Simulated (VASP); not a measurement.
Set up this calculation in VASP 6.6.1, as the native input.

| Property | Result |
| --- | --- |
| Task | single point |
| Functional | r2SCAN |
| Potentials or basis | VASP PAW PBE potentials, release 64 (Zn, Se) |
| Cutoff | 550 eV |
| k mesh | 8 × 8 × 8 |
| Occupations | gaussian, width 0.01 eV |
| Spin | no spin polarisation |
| Dipole correction | no |
| Further INCAR settings | ALGO = Normal; EDIFF = 1e-06; NBANDS = 16 |

Crystal: ZnSe.

```xyz
2
Lattice="0.0000 2.8329 2.8329 2.8329 0.0000 2.8329 2.8329 2.8329 0.0000" Properties=species:S:1:pos:R:3 pbc="T T T"
Zn    0.0000    0.0000    0.0000
Se    4.2494    4.2494    4.2494
```

One way to write it, as run:

POSCAR

```
ZnSe
1.0
    0.0000000000      2.8329296948      2.8329296948
    2.8329296948      0.0000000000      2.8329296948
    2.8329296948      2.8329296948      0.0000000000
Zn Se
1 1
Direct
    0.0000000000      0.0000000000      0.0000000000
    0.7500000000      0.7500000000      0.7500000000
```

INCAR.step1

```
SYSTEM = ZnSe
ALGO     = Normal         ! electronic algorithm
EDIFF    = 1E-5           ! SCF threshold, eV
ENCUT    = 550            ! plane-wave cutoff, eV
GGA      = PE             ! functional
GGA_COMPAT= .False.      
ISMEAR   = 0              ! smearing method
LASPH    = .True.         ! aspherical terms in the spheres
LCHARG   = .False.        ! write CHGCAR
LREAL    = .False.        ! projectors in reciprocal space
LWAVE    = .True.         ! write WAVECAR
NBANDS   = 16             ! bands
NELM     = 120            ! most SCF steps
PREC     = Accurate       ! precision mode
SIGMA    = 0.01           ! smearing width, eV
```

INCAR.step2

```
SYSTEM = ZnSe
ALGO     = Normal         ! electronic algorithm
EDIFF    = 1E-6           ! SCF threshold, eV
ENCUT    = 550            ! plane-wave cutoff, eV
GGA_COMPAT= .False.      
ISIF     = 2              ! what is computed and relaxed
ISMEAR   = 0              ! smearing method
ISTART   = 1            
LASPH    = .True.         ! aspherical terms in the spheres
LCHARG   = .False.        ! write CHGCAR
LMIXTAU  = .True.       
LREAL    = .False.        ! projectors in reciprocal space
LWAVE    = .False.        ! write WAVECAR
METAGGA  = R2SCAN         ! meta-GGA
NBANDS   = 16             ! bands
NELM     = 120            ! most SCF steps
PREC     = Accurate       ! precision mode
SIGMA    = 0.01           ! smearing width, eV
```

KPOINTS

```
k-points
0
Gamma
  8 8 8
  0 0 0
```

Potentials or basis: VASP PAW PBE potentials, release 64 (Zn, Se).

Command:

```console
$ cat potpaw_PBE.64/Zn/POTCAR potpaw_PBE.64/Se/POTCAR > POTCAR
$ cp INCAR.step1 INCAR
$ mpirun -np 1 vasp_std > vasp.out
$ cp INCAR.step2 INCAR
$ mpirun -np 1 vasp_std > vasp.out
```

It gave:

```json
{"Pressure": "0.1 GPa", "Band gap on the k mesh": "1.87 eV"}
```

Caveat: the PAW data sets were made with another functional, which shifts forces and pressure a little.

Wall time 83 s on 1 thread of Intel Xeon 8481C (shared host), peak memory 0.2 GiB.
